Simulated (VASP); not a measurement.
Ni: electric field gradients with PBE

The system is Ni.

```
Ni
1.0
    -1.41936    1.41936    1.41936
     1.41936   -1.41936    1.41936
     1.41936    1.41936   -1.41936
Ni
1
Direct
  0.00000 0.00000 0.00000
```

This cell differs from its parent crystal: volume scaled by 1.04.

```
Program                : VASP 6.6.1
Task                   : electric field gradients
Functional             : PBE
Potentials or basis    : VASP PAW PBE potentials, release 64 (Ni)
Cutoff                 : 520 eV
k mesh                 : 18 × 18 × 18
Occupations            : fermi-dirac, width 0.08 eV
Spin                   : collinear spin, ferromagnetic start
Starting moments       : [1.5] μB
Dipole correction      : no
Further INCAR settings : ALGO = Normal; EDIFF = 1e-08; NBANDS = 15
```

```
Pressure                                              : -6.7 GPa
Net moment                                            : 0.57 μB per cell
Site moments                                          : Ni +0.58 μB
Valence electrons inside the program's atomic spheres : Ni 9.23
```

Levels at points of the mesh, in eV from the Fermi level:
Spin up:
| k point | band 3 | band 4 | band 5 | band 6 | band 7 | band 8 |
| --- | --- | --- | --- | --- | --- | --- |
| (0.00, 0.00, 0.00) | -2.19 | -2.19 | -0.89 | -0.89 | 25.92 | 25.92 |
| (0.50, 0.00, 0.00) | -0.96 | -0.75 | -0.12 | 0.33 | 6.09 | 18.64 |
| (0.50, 0.50, 0.50) | -0.32 | -0.32 | -0.32 | 9.47 | 9.47 | 9.47 |
Spin down:
```csv
k point,band 2,band 3,band 4,band 5,band 6,band 7,band 8,band 9
"(0.00, 0.00, 0.00)",-1.51,-1.51,-1.51,-0.36,-0.36,25.81,25.81,25.81
"(0.50, 0.00, 0.00)",-2.42,-0.38,-0.21,0.29,0.65,6.44,18.57,19.39
"(0.50, 0.50, 0.50)",-3.57,0.44,0.44,0.44,9.49,9.49,9.49,15.27
```

It took 70 s on 1 thread of Intel Xeon 6975P-C, with other jobs on the host, peak memory 0.17 GiB.

Caveat: without QUAD_EFG the Cq values of the log hold for a quadrupole moment of 1 mb, not for the nuclei.
